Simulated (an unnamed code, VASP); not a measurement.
## Two plane-wave programs on SnO2

```
Sn O
1.0
     4.75982    0.00000    0.00000
     0.00000    4.76006    0.00000
     0.00000    0.00000    3.20071
Sn O
2 4
Direct
  0.50000 0.50000 0.50000
  0.00000 0.00000 0.00000
  0.30586 0.30596 0.00000
  0.80586 0.19404 0.50000
  0.19414 0.80596 0.50000
  0.69414 0.69404 0.00000
```

Alike in both runs: task single point; functional r2SCAN; k mesh 6 × 6 × 8; occupations gaussian, width 0.02 eV; no spin polarisation.

|  | VASP | unnamed code |
| --- | --- | --- |
| version | VASP 6.6.1 | unnamed code |
| potentials or method | VASP PAW PBE potentials, release 64 (Sn_d, O) | scalar-relativistic, plane waves, PAW |
| plane-wave cutoff (eV) | 520 | 500 |
| valence electrons in the cell | 52 | 52 |

```tsv
	VASP	unnamed code	unnamed code less VASP
gap on the k mesh at the Fermi level (eV)	1.79	1.77	-0.026
least direct gap on the mesh (eV)	1.79	1.77	-0.026
pressure (GPa)	1.1	0.0	-1.10
traceless stress, the component that is largest in VASP (GPa)	0.34	0.00	-0.339
rms of the force components (eV/Å)	0.013	0.000	-0.0130
```

VASP's potentials were made for PBE, not for r2SCAN. Atom by atom the forces differ by 0.013 eV/Å (rms over components).

How long it took:

- unnamed code: 131 s of wall time on 1 thread of an Intel Xeon 6975P-C (Granite Rapids), started by `dft run input.yaml --threads 1 --pin off --max-ram 2560MiB --backend cpu --events-out ev --progress --plain --runs-dir out`.

Each run was timed once on a host shared with other jobs, which can slow it. A run may also have computed things that aren't shown. The unnamed code was a development build. These times show the scale of the cost.
